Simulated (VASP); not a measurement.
# Sn3Se (Cmmm) in VASP: notebook

Runs on Sn3Se. Level: PBE. Tasks: single point.

All numbers are computed with VASP 6.6.1; they aren't measurements. Logs are shortened: lines on timing, memory, paths and dates and some standing lists are left out, and cuts for length are marked.

## 1. The cell of the first run

Symmetry: Cmmm, No. 65, orthorhombic system. Conventional cell: a = 6.654 Å, b = 6.789 Å, c = 4.753 Å, α = 90.00°, β = 90.00°, γ = 90.00°. Within 4.4 Å of Sn (site symmetry mmm) lie 4 Se at 3.33 to 3.39 Å and 8 Sn at 3.36 Å. Sn (site symmetry 2/m) has 8 Sn at 3.33 to 3.39 Å and 4 Se at 3.36 Å within 4.4 Å. Within 4.4 Å of Se (site symmetry mmm) lie 12 Sn at 3.33 to 3.39 Å.

## 2. Single point, PBE (strain -0.0200 x Voigt [0, 0, 0, 1, 0, 0])

INCAR reads:

```
SYSTEM = Sn3Se
ALGO     = Normal         ! electronic algorithm
EDIFF    = 1E-6           ! SCF threshold, eV
ENCUT    = 520            ! plane-wave cutoff, eV
GGA      = PE             ! functional
ISIF     = 2              ! what is computed and relaxed
ISMEAR   = 0              ! smearing method
LASPH    = .TRUE.         ! aspherical terms in the spheres
LCHARG   = .TRUE.         ! write CHGCAR
LELF     = .TRUE.         ! ELF
LREAL    = .FALSE.        ! projectors in reciprocal space
LVHAR    = .TRUE.       
LWAVE    = .FALSE.        ! write WAVECAR
NBANDS   = 32             ! bands
NELM     = 60             ! most SCF steps
PREC     = Accurate       ! precision mode
SIGMA    = 0.15           ! smearing width, eV
```

KPOINTS reads:

```
k-points
0
G
  10 10 10
  0 0 0
```

POSCAR reads:

```
Sn3Se
1.0
    4.7527271798      0.0000000000      0.0000000000
    0.0000000000      4.7527271798     -0.0475272718
    0.0000000000     -0.0475272718      4.7527271798
Sn Se
3 1
Direct
    0.0000000000      0.5000000000      0.5000000000
    0.5000000000      0.0000000000      0.5000000000
    0.5000000000      0.5000000000      0.0000000000
    0.0000000000      0.0000000000      0.0000000000
```

Potentials or basis: VASP PAW PBE potentials, release 64 (Sn_d, Se).

Started as:

```bash
$ cat potpaw_PBE.64/Sn_d/POTCAR potpaw_PBE.64/Se/POTCAR > POTCAR
$ mpirun -np 1 vasp_std > vasp.out
```

OUTCAR:

```text
SYSTEM = Sn3Se
   EDIFF = 1E-6
   ENCUT = 520
   GGA = PE
   ISIF = 2
   ISMEAR = 0
   LASPH = .TRUE.
   LREAL = .FALSE.
   NELM = 60
   PREC = Accurate

 ion  position               nearest neighbor table
   1  0.000  0.500  0.500-   3 3.36   3 3.36   3 3.36   3 3.36   2 3.36   2 3.36   2 3.36   2 3.36

   2  0.500  0.000  0.500-   3 3.33   3 3.33   1 3.36   1 3.36   1 3.36   1 3.36   3 3.39   3 3.39

   3  0.500  0.500  0.000-   2 3.33   2 3.33   1 3.36   1 3.36   1 3.36   1 3.36   2 3.39   2 3.39

   4  0.000  0.000  0.000-

  LATTYP: Found a base centered orthorhombic cell.
 ALAT       =     6.6541575236
 B/A-ratio  =     1.0202020202
 C/A-ratio  =     0.7142492739

  Lattice vectors:

 A1 = (   0.0000000000,   4.7527271798,  -0.0475272718)
 A2 = (   0.0000000000,  -0.0475272718,   4.7527271798)
 A3 = (   4.7527271798,   0.0000000000,   0.0000000000)

Analysis of symmetry for initial positions (statically):
=====================================================================
 Subroutine PRICEL returns:
 Original cell was already a primitive cell.

 Routine SETGRP: Setting up the symmetry group for a
 base centered orthorhombic supercell.

 Subroutine GETGRP returns: Found  8 space group operations
 (whereof  8 operations were pure point group operations)
 out of a pool of  8 trial point group operations.

The static configuration has the point symmetry D_2h.

Analysis of symmetry for dynamics (positions and initial velocities):
=====================================================================
 Subroutine PRICEL returns:
 Original cell was already a primitive cell.

 Routine SETGRP: Setting up the symmetry group for a
 base centered orthorhombic supercell.

 Subroutine GETGRP returns: Found  8 space group operations
 (whereof  8 operations were pure point group operations)
 out of a pool of  8 trial point group operations.

The dynamic configuration has the point symmetry D_2h.

 Subroutine INISYM returns: Found  8 space group operations
 (whereof  8 operations are pure point group operations),
 and found     1 'primitive' translations

----------------------------------------------------------------------------------------

                                     Primitive cell

  volume of cell :     107.3458

  direct lattice vectors                    reciprocal lattice vectors
     4.752727180  0.000000000  0.000000000     0.210405513  0.000000000  0.000000000
     0.000000000  4.752727180 -0.047527272     0.000000000  0.210426556  0.002104266
     0.000000000 -0.047527272  4.752727180     0.000000000  0.002104266  0.210426556

  length of vectors
     4.752727180  4.752964810  4.752964810     0.210405513  0.210437077  0.210437077

  position of ions in fractional coordinates (direct lattice)
     0.000000000  0.500000000  0.500000000
     0.500000000  0.000000000  0.500000000
     0.500000000  0.500000000  0.000000000
     0.000000000  0.000000000  0.000000000

  ion indices of the primitive-cell ions
   primitive index   ion index
                 1           1
                 2           2
                 3           3
                 4           4

----------------------------------------------------------------------------------------

 KPOINTS: k-points

Automatic generation of k-mesh.
 Grid dimensions read from file:
 generate k-points for:   10   10   10

 Generating k-lattice:

  Cartesian coordinates                     Fractional coordinates (reciprocal lattice)
     0.021040551  0.000000000  0.000000000     0.100000000  0.000000000  0.000000000
     0.000000000  0.021042656  0.000210427     0.000000000  0.100000000  0.000000000
     0.000000000  0.000210427  0.021042656     0.000000000  0.000000000  0.100000000

  Length of vectors
     0.021040551  0.021043708  0.021043708

  Shift w.r.t. Gamma in fractional coordinates (k-lattice)
     0.000000000  0.000000000  0.000000000

 Subroutine IBZKPT returns following result:
 ===========================================

 Found    186 irreducible k-points:

 Following reciprocal coordinates:
            Coordinates               Weight
  0.000000  0.000000  0.000000      1.000000
  0.100000  0.000000  0.000000      2.000000
  0.200000  0.000000  0.000000      2.000000
  0.300000  0.000000  0.000000      2.000000
  0.400000  0.000000  0.000000      2.000000
  0.500000  0.000000  0.000000      1.000000
[... 16 lines left out ...]
  0.400000  0.300000 -0.000000      8.000000
  0.500000  0.300000 -0.000000      4.000000
 [... further k-points ...]
   k-points           NKPTS =    186   k-points in BZ     NKDIM =    186   number of bands    NBANDS=     32
   number of dos      NEDOS =    301   number of ions     NIONS =      4
   total plane-waves  NPLWV =  46656
   dimension x,y,z NGX =    36 NGY =   36 NGZ =   36
   dimension x,y,z NGXF=    72 NGYF=   72 NGZF=   72
   ions per type =               3   1
   NGX,Y,Z   is equivalent  to a cutoff of  12.59, 12.59, 12.59 a.u.
   NGXF,Y,Z  is equivalent  to a cutoff of  25.18, 25.18, 25.18 a.u.
 SYSTEM =  Sn3Se
   PREC   = accura    normal or accurate (medium, high low for compatibility)
   ISTART =      0    job   : 0-new  1-cont  2-samecut
   ICHARG =      2    charge: 1-file 2-atom 10-const
   ISPIN  =      1    spin polarized calculation?
   LNONCOLLINEAR =      F non collinear calculations
   LSORBIT =      F    spin-orbit coupling
   LASPH  =      T    aspherical Exc in radial PAW
   ENCUT  =  520.0 eV  38.22 Ry    6.18 a.u.   8.84  8.84  8.84*2*pi/ulx,y,z
   NELM   =     60;   NELMIN=  2; NELMDL= -5     # of ELM steps
   EDIFF  = 0.1E-05   stopping-criterion for ELM
   LREAL  =      F    real-space projection
   EDIFFG = 0.1E-04   stopping-criterion for IOM
   NSW    =      0    number of steps for IOM
   IBRION =     -1    ionic relax: 0-MD 1-quasi-New 2-CG
   NFREE  =      0    steps in history (QN), initial steepest desc. (CG)
   ISIF   =      2    stress and relaxation
   ISYM   =      2    0-nonsym 1-usesym 2-fastsym
   POTIM  = 0.5000    time-step for ionic-motion
   TEBEG  =    0.0;   TEEND  =   0.0 temperature during run
   PSTRESS=    0.0 pullay stress
   NELECT =      48.0000    total number of electrons
   NUPDOWN=      -1.0000    fix difference up-down
   EMIN   =  10.00;   EMAX   =-10.00  energy-range for DOS
   EFERMI =   0.00;   METHOD = LEGACY
   ISMEAR =     0;   SIGMA  =   0.15  broadening in eV -4-tet -1-fermi 0-gaus
   EFERMI_NEDOS =   21; number of points for ismear=-14 and -15
   IALGO  =     38    algorithm
   IMIX   =      4    mixing-type and parameters
     AMIX     =   0.40;   BMIX     =  1.00
     AMIX_MAG =   1.60;   BMIX_MAG =  1.00
  volume/ion in A,a.u.               =      26.84       181.10
  Fermi-wavevector in a.u.,A,eV,Ry     =   1.251873  2.365696 21.322850  1.567185
  Thomas-Fermi vector in A             =   2.385800
   LORBIT       =      0    0 simple, 1 ext, 2 COOP (PROOUT), +10 PAW based schemes
   GGA     = PE    functional components
   LHFCALC =     F    Hartree Fock is set to
   AEXX    =    0.0000 exact exchange contribution
   IVDW    =     0    specifies the selected vdW correction
   LEPSILON=     F    determine dielectric tensor
   LRPA    =     F    only Hartree local field effects (RPA)
 non-spin polarized calculation
 Gauss-broadening in eV      SIGMA  =   0.15
  energy-cutoff  :      520.00
  volume of cell :      107.35
 maximum number of plane-waves:      2924
 NGX is ok and might be reduce to    36

 number of electron      48.0000005 magnetization

 Free energy of the ion-electron system (eV)
  ---------------------------------------------------
  ext. energy  EPLUGINS =         0.00000000
  ---------------------------------------------------
  free energy    TOTEN  =       -14.84585111 eV

  energy without entropy =      -14.81853846  energy(sigma->0) =      -14.83219478

 E-fermi :   7.1807     XC(G=0): -10.1392

 val. band max:        7.1775768576   @ k =   0.4000  -0.3000   0.1000
 cond. band min:       7.1831944434   @ k =   0.1000  -0.3000   0.3000
 fundamental gap:      0.0056175859
 Fermi energy:         7.1807377037

 k-point     1 :       0.0000    0.0000    0.0000
  band No.  band energies     occupation
      1     -14.6446      2.00000
      2     -14.6438      2.00000
      3     -14.6410      2.00000
      4     -14.6224      2.00000
      5     -14.6223      2.00000
      6     -14.5901      2.00000
[... 24 lines left out ...]
     31      12.5984      0.00000
     32      12.8239      0.00000

 k-point     2 :       0.1000    0.0000    0.0000
  band No.  band energies     occupation
      1     -14.6436      2.00000
      2     -14.6389      2.00000
      3     -14.6361      2.00000
      4     -14.6219      2.00000
      5     -14.6195      2.00000
      6     -14.5868      2.00000
[... 24 lines left out ...]
     31      12.9562      0.00000
     32      12.9735      0.00000

 k-point     3 :       0.2000    0.0000    0.0000
  band No.  band energies     occupation
      1     -14.6410      2.00000
      2     -14.6248      2.00000
      3     -14.6222      2.00000
      4     -14.6208      2.00000
      5     -14.6113      2.00000
      6     -14.5773      2.00000
[... 24 lines left out ...]
     31      12.4238      0.00000
     32      12.8388      0.00000

 k-point     4 :       0.3000    0.0000    0.0000
  band No.  band energies     occupation
      1     -14.6375      2.00000
      2     -14.6193      2.00000
      3     -14.6045      2.00000
      4     -14.6017      2.00000
      5     -14.5991      2.00000
      6     -14.5633      2.00000
[... 24 lines left out ...]
     31      12.1885      0.00000
     32      12.9040      0.00000

 k-point     5 :       0.4000    0.0000    0.0000
  band No.  band energies     occupation
      1     -14.6346      2.00000
      2     -14.6179      2.00000
      3     -14.5860      2.00000
      4     -14.5857      2.00000
      5     -14.5817      2.00000
      6     -14.5628      2.00000
[... 584 lines left out ...]
     31      12.9350      0.00000
     32      13.5278      0.00000

 k-point    22 :       0.3000    0.3000   -0.0000
  band No.  band energies     occupation
      1     -14.6175      2.00000
      2     -14.6103      2.00000
      3     -14.6051      2.00000
      4     -14.5836      2.00000
      5     -14.5750      2.00000
      6     -14.5729      2.00000
[... 24 lines left out ...]
     31      13.2704      0.00000
     32      13.4175      0.00000

 k-point    23 :       0.4000    0.3000   -0.0000
  band No.  band energies     occupation
      1     -14.6151      2.00000
      2     -14.6059      2.00000
      3     -14.5970      2.00000
      4     -14.5832      2.00000
      5     -14.5704      2.00000
      6     -14.5584      2.00000
[... 24 lines left out ...]
     31      12.7262      0.00000
     32      14.2405      0.00000

 k-point    24 :       0.5000    0.3000   -0.0000
  band No.  band energies     occupation
      1     -14.6141      2.00000
      2     -14.6028      2.00000
      3     -14.5902      2.00000
      4     -14.5900      2.00000
      5     -14.5697      2.00000
      6     -14.5650      2.00000
[... 24 lines left out ...]
     31      11.7416      0.00000
     32      15.2568      0.00000

 [... further k-points ...]

------------------------ aborting loop because EDIFF is reached ----------------------------------------

  FORCE on cell =-STRESS in cart. coord.  units (eV):
  Direction    XX          YY          ZZ          XY          YZ          ZX
  --------------------------------------------------------------------------------------
  -------------------------------------------------------------------------------------
  Total       -0.0426363     -0.0280652     -0.0280652      0.0000000      0.0159155      0.0000000
  in kB       -0.6363636     -0.4188843     -0.4188843      0.0000000      0.2375452      0.0000000
  external PRESSURE =      -0.4913774 kB  Pullay stress =       0.0000000 kB

 VOLUME and BASIS-vectors are now :
 -----------------------------------------------------------------------------
  energy-cutoff  :      520.00
  volume of cell :      107.35
      direct lattice vectors                 reciprocal lattice vectors
     4.752727180  0.000000000  0.000000000     0.210405513  0.000000000  0.000000000
     0.000000000  4.752727180 -0.047527272     0.000000000  0.210426556  0.002104266
     0.000000000 -0.047527272  4.752727180     0.000000000  0.002104266  0.210426556

 POSITION                                       TOTAL-FORCE (eV/Angst)
 -----------------------------------------------------------------------------------
      0.00000      2.35260      2.35260         0.000000      0.000000      0.000000
      2.37636     -0.02376      2.37636         0.000000     -0.000000      0.000000
      2.37636      2.37636     -0.02376         0.000000     -0.000000      0.000000
      0.00000      0.00000      0.00000         0.000000      0.000000      0.000000
 -----------------------------------------------------------------------------------
    total drift:                                0.000000      0.000000      0.000000

  FREE ENERGIE OF THE ION-ELECTRON SYSTEM (eV)
  ---------------------------------------------------
  free  energy   TOTEN  =       -14.8458511081 eV

  energy  without entropy=      -14.8185384568  energy(sigma->0) =      -14.83219478
```

It took 12 min on 1 thread of Intel Xeon 8259CL, shared host; peak memory 0.59 GiB.

What came out:

| Quantity | Value |
| --- | --- |
| Free energy | -14.8459 eV |
| Pressure | 0.0 GPa |
| Band gap on the k mesh | zero (bands 24 and 25 overlap by 2.36 eV) |

Caveat: the cell differs from its parent crystal (strain -0.0200 x Voigt [0, 0, 0, 1, 0, 0]); spin-orbit coupling is left out, which moves the levels of the heavy elements.

## 3. Single point, PBE (strain +0.0150 x Voigt [0, 0, 0, 1, 0, 0])

INCAR reads:

```
PREC     = Accurate       # precision mode
ENCUT    = 520            # plane-wave cutoff, eV
EDIFF    = 1E-6           # SCF threshold, eV
ISMEAR   = 0              # smearing method
SIGMA    = 0.15           # smearing width, eV
LREAL    = False          # projectors in reciprocal space
LASPH    = True           # aspherical terms in the spheres
NELM     = 80             # most SCF steps
ALGO     = Normal         # electronic algorithm
ISIF     = 2              # what is computed and relaxed
LWAVE    = False          # write WAVECAR
LCHARG   = False          # write CHGCAR
GGA      = PE             # functional
NBANDS   = 32             # bands
```

KPOINTS reads:

```
regular mesh
0
Gamma
  10 10 10
```

Changes to POSCAR since step 2:

```diff
@@ -3,4 +3,4 @@
     4.7527271798      0.0000000000      0.0000000000
-    0.0000000000      4.7527271798     -0.0475272718
-    0.0000000000     -0.0475272718      4.7527271798
+    0.0000000000      4.7527271798      0.0356454538
+    0.0000000000      0.0356454538      4.7527271798
 Sn Se
```

Potentials or basis: VASP PAW PBE potentials, release 64 (Sn_d, Se).

Started as:

```bash
$ cat potpaw_PBE.64/Sn_d/POTCAR potpaw_PBE.64/Se/POTCAR > POTCAR
$ mpirun -np 1 vasp_std > vasp.out
```

Wall time 12 min (1 thread of Intel Xeon 8259CL, shared host); peak memory 0.59 GiB.

It converged, with:

- Free energy: -14.8459 eV
- Pressure: -0.1 GPa
- Band gap on the k mesh: zero (bands 24 and 25 overlap by 2.37 eV)

Levels at points of the mesh, in eV from the Fermi level:
```tsv
k point	band 22	band 23	band 24	band 25	band 26	band 27
(0.00, 0.00, 0.00)	-4.27	-0.16	-0.06	0.03	2.16	2.26
(0.50, 0.00, 0.00)	-1.88	-1.84	-1.71	-0.13	1.83	2.03
(0.00, 0.50, 0.00)	-1.88	-1.78	-1.78	-0.13	1.83	2.11
(0.50, 0.50, 0.00)	-2.04	-2.03	-0.68	0.08	0.08	0.09
(0.00, 0.50, 0.50)	-2.04	-2.03	-0.67	0.03	0.08	0.13
(0.50, 0.50, 0.50)	-5.20	-4.69	1.88	1.94	2.01	5.76
```

Caveat: the cell differs from its parent crystal (strain +0.0150 x Voigt [0, 0, 0, 1, 0, 0]); spin-orbit coupling is left out, which moves the levels of the heavy elements.

The gap in the log of VASP goes by the Fermi energy; the results here count the filled bands.